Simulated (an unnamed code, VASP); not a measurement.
## One calculation of Cd3I2, two programs

```
CELL_PARAMETERS angstrom
5.87154 0.00000 0.00000
-2.93577 5.08490 0.00000
0.00000 0.00000 8.86269
ATOMIC_POSITIONS crystal
Cd 0.16146 0.32293 0.00000
Cd 0.16146 0.83854 0.00000
Cd 0.67707 0.83854 0.00000
I 0.33333 0.66667 0.29186
I 0.33333 0.66667 0.70814
```

Alike in both runs: functional PBE; k mesh 6 × 6 × 4; occupations gaussian, width 0.1 eV; no spin polarisation.

The unnamed code relaxed the structure, and its values are those at the end. VASP's run is a single point on that final structure, the one shown.

|  | VASP | unnamed code |
| --- | --- | --- |
| version | VASP 6.6.1 | unnamed code |
| potentials or method | VASP PAW PBE potentials, release 64 (Cd, I) | scalar-relativistic, plane waves, PAW |
| plane-wave cutoff (eV) | 520 | 420 |
| valence electrons in the cell | 50 | 94 |

|  | VASP | unnamed code | unnamed code less VASP |
| --- | --- | --- | --- |
| gap on the k mesh at the Fermi level (eV) | none | none | - |
| pressure (GPa) | 0.1 | 0.0 | -0.08 |
| rms of the force components (eV/Å) | 0.011 | 0.002 | -0.0088 |

A gap of «none» marks a metal or a gap that the smearing closes. With one functional, cell and mesh, what is left measures potentials, basis and numerics. VASP's potentials hold 50 valence electrons a cell and the unnamed code's 94, so a difference there can come from the potentials and not from the codes.

Neither program's run includes spin-orbit coupling.

Run times:

|  | unnamed code | VASP |
| --- | --- | --- |
| wall time | 82 s | not given |
| run on | 1 thread | 1 core |
| processor | Intel Xeon 6975P-C (Granite Rapids) | virtual AMD Turin |
| launch command | `dft run input.yaml --threads 1 --pin off --max-ram 2560MiB --backend cpu --events-out ev --progress --plain --runs-dir out` | `mpirun -np 1 vasp_std > vasp.out` |

Each run was timed once on a host shared with other jobs, which can slow it. The unnamed code's time covers its whole relaxation, of 6 steps. The unnamed code was a development build.
